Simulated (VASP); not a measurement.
# TaF: single point with PBE

TaF:

```
Ta F
1.0
     2.90910    0.00000    0.00000
    -1.45455    2.51936    0.00000
     0.00000    0.00000   14.63942
Ta F
3 3
Direct
  0.00000 0.00000 0.94149
  0.33333 0.66667 0.51415
  0.00000 0.00000 0.34426
  0.33333 0.66667 0.84102
  0.00000 0.00000 0.61255
  0.33333 0.66667 0.24652
```

The cell was generated, and may not be a known phase.

* Program: VASP 6.6.1
* Task: single point
* Functional: PBE
* Potentials or basis: VASP PAW PBE potentials, release 64 (Ta_pv, F)
* Cutoff: 600 eV
* k mesh: 6 × 6 × 2
* Occupations: gaussian, width 0.2 eV
* Spin: no spin polarisation
* Dipole correction: no
* Further INCAR settings: ALGO = Normal; EDIFF = 1e-06; NBANDS = 36

- Pressure: -0.1 GPa
- Largest force: 0.045 eV/Å
- Band gap on the k mesh: zero (bands 27 and 28 overlap by 0.09 eV)

Forces on the atoms (eV/Å):
```
Ta   0.000  0.000  0.031
Ta   0.000  0.000 -0.041
Ta   0.000  0.000  0.045
F    0.000  0.000 -0.031
F    0.000  0.000  0.040
F    0.000  0.000 -0.043
```

Levels at points of the mesh, in eV from the Fermi level:
```csv
k point,band 23,band 24,band 25,band 26,band 27,band 28,band 29,band 30,band 31,band 32
"(0.00, 0.00, 0.00)",-3.79,-3.60,-1.02,-0.68,0.28,0.28,0.33,0.33,0.68,0.68
"(0.50, 0.00, 0.00)",-3.22,-2.78,-2.73,-0.37,-0.31,1.62,1.92,2.99,3.08,3.83
"(0.00, 0.00, 0.50)",-3.83,-3.56,-1.02,-0.68,0.28,0.28,0.33,0.33,0.68,0.68
"(0.50, 0.00, 0.50)",-3.22,-2.78,-2.73,-0.37,-0.31,1.62,1.92,2.99,3.08,3.83
```

It took 2 min on 1 thread of Intel Xeon 8481C (shared host), peak memory 0.27 GiB.

Caveat: the k points lie up to 0.42 Å⁻¹ apart; spin-orbit coupling is left out, which moves the levels of the heavy elements.
